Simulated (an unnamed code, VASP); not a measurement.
# Be3ZnSe4: VASP beside the unnamed code

```
CELL_PARAMETERS angstrom
3.60464 2.08114 2.93931
-3.60464 2.08114 2.93931
0.00000 -4.16228 2.93931
ATOMIC_POSITIONS crystal
Be 0.50000 0.50000 0.00000
Be 0.00000 0.50000 0.50000
Be 0.50000 0.00000 0.50000
Zn 0.00000 0.00000 0.00000
Se 0.00000 0.00000 0.50000
Se 0.50000 0.00000 0.00000
Se 0.00000 0.50000 0.00000
Se 0.50000 0.50000 0.50000
```

Alike in both runs: functional PBE; k mesh 2 × 2 × 2; occupations gaussian, width 0.15 eV; no spin polarisation.

The unnamed code relaxed the structure, and its values are those at the end. VASP's run is a single point on that final structure, the one shown.

```csv
,VASP,unnamed code
version,VASP 6.6.1,unnamed code
potentials or method,"VASP PAW PBE potentials, release 64 (Be, Zn, Se)","scalar-relativistic, plane waves, PAW"
plane-wave cutoff (eV),600,420
valence electrons in the cell,42,82
```

```tsv
	VASP	unnamed code	unnamed code less VASP
gap on the k mesh at the Fermi level (eV)	none	none	-
pressure (GPa)	0.3	0.1	-0.16
```

A gap of «none» marks a metal or a gap that the smearing closes. The functional is the same, so the differences come from potentials, cutoffs and numerics. VASP's potentials hold 42 valence electrons a cell and the unnamed code's 82, so a difference there can come from the potentials and not from the codes.

The k mesh is coarse, so the values compare programs but aren't converged.

Cost of the runs:

- unnamed code: 15 s of wall time on 1 thread of an Intel Xeon 6975P-C (Granite Rapids), started by `dft run input.yaml --threads 1 --pin off --max-ram 2560MiB --backend cpu --events-out ev --progress --plain --runs-dir out`.

Each time is that of a single run on a shared host, so it is rough. The unnamed code's time covers its whole relaxation, of 11 steps. The unnamed code was a development build.
